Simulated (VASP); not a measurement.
Input of a VASP 6.6.1 run:

Contents of INCAR:

```
PREC     = Accurate       # precision mode
ENCUT    = 520            # plane-wave cutoff, eV
EDIFF    = 1E-7           # SCF threshold, eV
ISMEAR   = 0              # smearing method
SIGMA    = 0.05           # smearing width, eV
LREAL    = Auto         
LASPH    = T              # aspherical terms in the spheres
NELM     = 60             # most SCF steps
ALGO     = Normal         # electronic algorithm
ISIF     = 2              # what is computed and relaxed
LWAVE    = F              # write WAVECAR
LCHARG   = F              # write CHGCAR
GGA      = PE             # functional
IVDW     = 12             # dispersion correction
NBANDS   = 91             # bands
```

The input KPOINTS:

```
regular mesh
0
Gamma
  2 2 1
```

POSCAR

```
HC32F
1.0
    9.8640000000      0.0000000000      0.0000000000
   -4.9320000000      8.5424750000      0.0000000000
    0.0000000000      0.0000000000     12.0000000000
C F H
32 1 1
Direct
   -0.0026898634      0.0001251394      0.0803502500
    0.1639323960      0.0833834457      0.0803910000
   -0.0027146709      0.2501254028      0.0803283333
    0.1639316955      0.3334530098      0.0803354167
   -0.0026331636      0.5001562194      0.0803783333
    0.1640028697      0.5834937767      0.0803851667
   -0.0026433611      0.7501558974      0.0804049167
    0.1640325026      0.8334940401      0.0804085000
    0.2473406015      0.0001266612      0.0804360000
    0.4140236680      0.0834149354      0.0804888333
    0.2470341019      0.2499595258      0.0804364167
    0.4138987262      0.3333217832      0.0807642500
    0.2473112284      0.5001516539      0.0803829167
    0.4139064271      0.5836514593      0.0805193333
    0.2473450187      0.7501436059      0.0804160833
    0.4140086571      0.8335096093      0.0804518333
    0.4973554364      0.0001332167      0.0804499167
    0.6640104849      0.0834678474      0.0804216667
    0.4974567029      0.2500011999      0.0805609167
    0.6640508186      0.3334507856      0.0804911667
    0.4974782929      0.5003732525      0.0807167500
    0.6643227847      0.5836589513      0.0805895000
    0.4973493199      0.7502395968      0.0805085000
    0.6640142858      0.8334945083      0.0805110833
    0.7473383420      0.0001322802      0.0804195000
    0.9140029558      0.0834681986      0.0803471667
    0.7473691035      0.2501266904      0.0804261667
    0.9140031199      0.3334719739      0.0803604167
    0.7474332336      0.5001720227      0.0805072500
    0.9140801195      0.5835020881      0.0804366667
    0.7474336494      0.7502446305      0.0805307500
    0.9140558334      0.8334995420      0.0804146667
    0.4472309107      0.4135891530      0.3418158333
    0.4499670993      0.4128078806      0.2636135833
```

Potentials or basis: VASP PAW PBE potentials, release 64 (C, F, H).

Launch:

```sh
$ cat potpaw_PBE.64/C/POTCAR potpaw_PBE.64/F/POTCAR potpaw_PBE.64/H/POTCAR > POTCAR
$ mpirun -np 1 vasp_std > vasp.out
```

Q: What does it give for the dispersion energy per atom?

A: -0.087 eV.

Q: Estimate the band gap on the k mesh.

A: 1.92 eV.

Q: Predict the largest force.

A: 0.320 eV/Å.

Forces on the atoms (eV/Å):
```
C   -0.002  0.003 -0.001
C   -0.002 -0.007  0.004
C   -0.001 -0.001 -0.002
C   -0.002 -0.008  0.001
C   -0.005 -0.003  0.000
C    0.003 -0.006  0.004
C    0.000  0.006  0.001
C    0.000 -0.010  0.005
C   -0.002  0.012 -0.002
C   -0.003 -0.010  0.001
C    0.000  0.011  0.005
C    0.014 -0.004 -0.011
C   -0.014  0.007 -0.003
C    0.013 -0.006  0.000
C    0.002  0.010  0.000
C    0.000 -0.011  0.001
C    0.001  0.007 -0.003
C    0.001 -0.003  0.005
C   -0.006  0.000  0.004
C    0.008  0.004  0.000
C   -0.011  0.003  0.001
C   -0.005 -0.004  0.002
C   -0.003  0.007 -0.001
C    0.006 -0.009 -0.001
C   -0.004  0.006  0.000
C    0.004 -0.005  0.005
C   -0.004  0.000 -0.003
C    0.004  0.001  0.004
C    0.001  0.004 -0.006
C    0.002 -0.002  0.003
C    0.001  0.006 -0.004
C    0.000 -0.004  0.003
F   -0.007  0.004  0.306
H    0.013 -0.001 -0.320
```

Caveat: there is no dipole correction, which matters where the two faces differ.

Run time: the PBE+D3(BJ) single point behind this (34 atoms in its input) took 21 min of wall time on one MPI rank of Intel Xeon Platinum 8488C (Sapphire Rapids). The host was shared with other jobs, which can slow a run.
